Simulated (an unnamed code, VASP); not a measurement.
One calculation of SnO2, two programs

Contents of INCAR:

```
SYSTEM = SnO2
PREC = Accurate
ENCUT = 600
EDIFF = 1E-6
ISMEAR = -1
SIGMA = 0.05
LREAL = .FALSE.
LASPH = .TRUE.
NELM = 80
ALGO = Normal
ISIF = 3
LWAVE = .FALSE.
LCHARG = .FALSE.
GGA = PE
IVDW = 13
IBRION = 2
NSW = 60
EDIFFG = -0.01
```

File KPOINTS:

```
Automatic mesh
0
G
  5 5 5
  0 0 0
```

The input POSCAR:

```
SnO2
1.0
    5.1752560000      0.0000000000      0.0000000000
    0.0000000000      5.1752560000      0.0000000000
    0.0000000000      0.0000000000      5.1752560000
Sn O
4 8
Direct
    0.0000000000      0.0000000000      0.0000000000
    0.5000000000      0.0000000000      0.5000000000
    0.5000000000      0.5000000000      0.0000000000
    0.0000000000      0.5000000000      0.5000000000
    0.6610980000      0.8389020000      0.1610980000
    0.8389020000      0.1610980000      0.6610980000
    0.1610980000      0.6610980000      0.8389020000
    0.3389020000      0.3389020000      0.3389020000
    0.6610980000      0.6610980000      0.6610980000
    0.8389020000      0.3389020000      0.1610980000
    0.1610980000      0.8389020000      0.3389020000
    0.3389020000      0.1610980000      0.8389020000
```

The input input.yaml:

```yaml
crystal:
  lattice:
    - [5.175256, 0.0, 0.0]
    - [0.0, 5.175256, 0.0]
    - [0.0, 0.0, 5.175256]
  atoms:
    - { symbol: Sn, position: [0.0, 0.0, 0.0] }
    - { symbol: Sn, position: [0.5, 0.0, 0.5] }
    - { symbol: Sn, position: [0.5, 0.5, 0.0] }
    - { symbol: Sn, position: [0.0, 0.5, 0.5] }
    - { symbol: O, position: [0.661098, 0.838902, 0.161098] }
    - { symbol: O, position: [0.838902, 0.161098, 0.661098] }
    - { symbol: O, position: [0.161098, 0.661098, 0.838902] }
    - { symbol: O, position: [0.338902, 0.338902, 0.338902] }
    - { symbol: O, position: [0.661098, 0.661098, 0.661098] }
    - { symbol: O, position: [0.838902, 0.338902, 0.161098] }
    - { symbol: O, position: [0.161098, 0.838902, 0.338902] }
    - { symbol: O, position: [0.338902, 0.161098, 0.838902] }
hamiltonian:
  xc: pbe
  pseudopotentials: { kind: paw }
  dispersion: d4
kpoints:
  mp_grid: { grid: [5, 5, 5] }
scf:
  occupations: { method: fermi_dirac, width: 0.05 }
output:
  forces: true
  stress: true
  eigenvalues: true
  write_density: true
  write_potential: true
  elf: true
  volumetric_format: npy
relax:
  f_tol: 0.01
  max_steps: 40
  cell: { stress_tol: 0.05 }
```

Alike in both runs: task relaxation of cell and atoms; functional PBE; dispersion D4; k mesh 5 × 5 × 5; occupations fermi-dirac, width 0.05 eV; no spin polarisation.

|  | VASP | unnamed code |
| --- | --- | --- |
| version | VASP 6.6.1 | unnamed code |
| potentials or method | VASP PAW PBE potentials, release 64 (Sn_d, O) | unnamed-code PAW |
| plane-wave cutoff (eV) | 600 | 420 |
| valence electrons in the cell | 104 | 104 |

```tsv
	VASP	unnamed code	unnamed code less VASP
gap on the k mesh at the Fermi level, each at its own relaxed structure (eV)	0.76	0.78	+0.024
relaxed volume (Å³/atom)	11.32	11.30	-0.019
relaxed length of the cell vector where the two differ most in proportion (Å)	5.140	5.137	-0.0029
```

Noted on the unnamed code's run: odd divisions of the mesh miss points on the zone boundary, where band edges often lie, so the gap on the mesh can be too wide; the plane-wave basis is chosen anew once the cell has moved, so the energies of steps on either side of that aren't comparable.

Cost of the runs:

|  | VASP | unnamed code |
| --- | --- | --- |
| wall time | not given | 15 s |
| run on | 1 core | 4 threads |
| processor | Intel Xeon Platinum 8488C (Sapphire Rapids) | Arm Neoverse V1 |
| launch command | `mpirun -np 1 vasp_std > vasp.out` | `dft run input.yaml --threads 4 --pin off --max-ram 11264MiB --backend cpu --events-out ev --progress --plain --runs-dir out` |

Each time is that of a single run on a shared host, so it is rough. The unnamed code's time covers its whole relaxation, of 6 steps. The unnamed code was a development build. These times show the scale of the cost.
